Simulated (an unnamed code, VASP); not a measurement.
# GeSbTe3: VASP beside the unnamed code

```
Ge Sb Te
1.0
     5.07137    0.00000    0.00000
    -2.53568    4.39193    0.00000
     0.00000    0.00000    6.26083
Ge Sb Te
1 1 3
Direct
  0.66667 0.33333 0.00000
  0.33333 0.66667 0.50000
  0.00000 0.00000 0.75525
  0.00000 0.00000 0.24475
  0.66667 0.33333 0.50000
```

Change from the starting cell: species swapped into the GaNi3As type (P-6m2, No. 187).

Alike in both runs: task single point; functional PBE; k mesh 6 × 6 × 4; occupations gaussian, width 0.1 eV; no spin polarisation.

|  | VASP | unnamed code |
| --- | --- | --- |
| version | VASP 6.6.1 | unnamed code |
| potentials or method | VASP PAW PBE potentials, release 64 (Ge_d, Sb, Te) | scalar-relativistic, plane waves, PAW |
| plane-wave cutoff (eV) | 520 | 420 |
| valence electrons in the cell | 37 | 77 |

|  | VASP | unnamed code | unnamed code less VASP |
| --- | --- | --- | --- |
| gap on the k mesh at the Fermi level (eV) | none | none | - |
| pressure (GPa) | 6.2 | 6.3 | +0.05 |
| traceless stress, the component that is largest in VASP (GPa) | -1.68 | -1.68 | +0.002 |
| rms of the force components (eV/Å) | 0.395 | 0.397 | +0.0023 |

Atom by atom the forces differ by 0.002 eV/Å (rms over components). A gap of «none» marks a metal or a gap that the smearing closes. VASP's potentials hold 37 valence electrons a cell and the unnamed code's 77, so a difference there can come from the potentials and not from the codes.

Spin-orbit coupling is off throughout.

How long it took:

|  | VASP | unnamed code |
| --- | --- | --- |
| wall time | not given | 12 s |
| run on | 1 core | 1 thread |
| processor | Intel Xeon 8259CL | Intel Xeon at 2.7 GHz |
| launch command | `mpirun -np 1 vasp_std > vasp.out` | `dft run input.yaml --threads 1 --pin off --max-ram 2560MiB --backend cpu --events-out ev --progress --plain --runs-dir out` |

Each time is that of a single run on a host shared with other jobs, which can slow it. A time includes anything else that the run computed. The unnamed code was a development build. These times show the scale of the cost.
